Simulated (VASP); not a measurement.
# LaTlPd: single point with LDA

LaTlPd:

```
La Tl Pd
1.0
     7.49522    0.00000    0.00000
    -3.74761    6.49105    0.00000
     0.00000    0.00000    7.44116
La Tl Pd
6 6 6
Direct
  0.57943 0.02181 0.26563
  0.34151 0.40108 0.26262
  0.94256 0.59397 0.26450
  0.52783 0.01793 0.75320
  0.36779 0.37344 0.75103
  0.00237 0.62209 0.80404
  0.22786 0.96839 0.03276
  0.69277 0.74073 0.99711
  0.00977 0.28904 0.96794
  0.22606 0.00963 0.53402
  0.71273 0.73852 0.56107
  0.96669 0.29615 0.55905
  0.29373 0.68272 0.05327
  0.60065 0.33807 0.98479
  0.01796 0.00883 0.25809
  0.30652 0.67756 0.51199
  0.64266 0.36350 0.56460
  0.98063 0.00944 0.77622
```

```json
{
  "Program": "VASP 6.6.1",
  "Task": "single point",
  "Functional": "LDA",
  "Potentials or basis": "VASP PAW LDA potentials, release 64 (La, Tl_d, Pd)",
  "Cutoff": "520 eV",
  "k mesh": "2 × 2 × 2",
  "Occupations": "fermi-dirac, width 0.3 eV",
  "Spin": "no spin polarisation"
}
```

* Pressure: 25.3 GPa
* Largest force: 4.585 eV/Å
* Band gap on the k mesh: zero (bands 102 and 103 overlap by 0.28 eV)

Forces in eV/Å, atoms in the order of the input:
```
La   1.187  0.527  0.692
La   1.260  0.638  0.806
La  -0.371 -1.022  1.000
La   4.060 -1.540  1.473
La  -1.453  2.583  1.112
La  -1.496  0.268 -2.298
Tl  -0.937  3.848 -0.677
Tl  -0.599  0.462  0.781
Tl  -2.016 -1.036  3.356
Tl  -0.313 -1.393 -2.725
Tl  -1.031  1.258 -1.740
Tl   0.336 -1.277 -1.747
Pd   2.675 -1.670 -0.172
Pd   1.417 -0.037  1.373
Pd  -3.826  0.004  1.230
Pd  -0.011  0.171 -0.235
Pd   1.071 -0.580 -2.130
Pd   0.049 -1.203 -0.099
```

Stress tensor (GPa, compression positive):
```
24.43 -2.39 -0.74
-2.39 26.82  1.82
-0.74  1.82 24.49
```

Levels at points of the mesh, in eV from the Fermi level:
```csv
k point,band 99,band 100,band 101,band 102,band 103,band 104,band 105,band 106
"(0.00, 0.00, 0.00)",-0.58,-0.51,0.09,0.25,0.41,0.55,0.86,1.10
"(0.50, 0.00, 0.00)",-0.92,-0.58,-0.28,-0.23,-0.04,0.32,0.55,0.76
"(0.00, 0.50, 0.00)",-0.81,-0.56,-0.27,-0.15,0.03,0.48,0.55,0.77
"(0.50, 0.50, 0.00)",-1.06,-0.46,-0.39,-0.29,-0.03,0.34,0.49,0.65
"(0.00, 0.00, 0.50)",-0.71,-0.53,-0.41,-0.15,-0.04,0.52,0.63,0.69
"(0.50, 0.00, 0.50)",-0.86,-0.85,-0.64,-0.04,0.06,0.55,0.61,0.84
"(0.00, 0.50, 0.50)",-0.78,-0.29,-0.28,-0.13,0.05,0.17,0.54,0.77
"(0.50, 0.50, 0.50)",-0.92,-0.65,-0.42,-0.04,0.00,0.52,0.71,0.92
```

Run time: 37 min on 1 thread of Intel Xeon 8259CL, with other jobs on the host, peak memory 0.49 GiB.

Caveat: the k points lie up to 0.48 Å⁻¹ apart; the atoms stand as in a frame of molecular dynamics; so wide a smearing shifts energies and pressures; spin-orbit coupling is left out, which moves the levels of the heavy elements; forces of over 1 eV/Å act on the atoms, so gaps and moduli don't describe the material at rest.
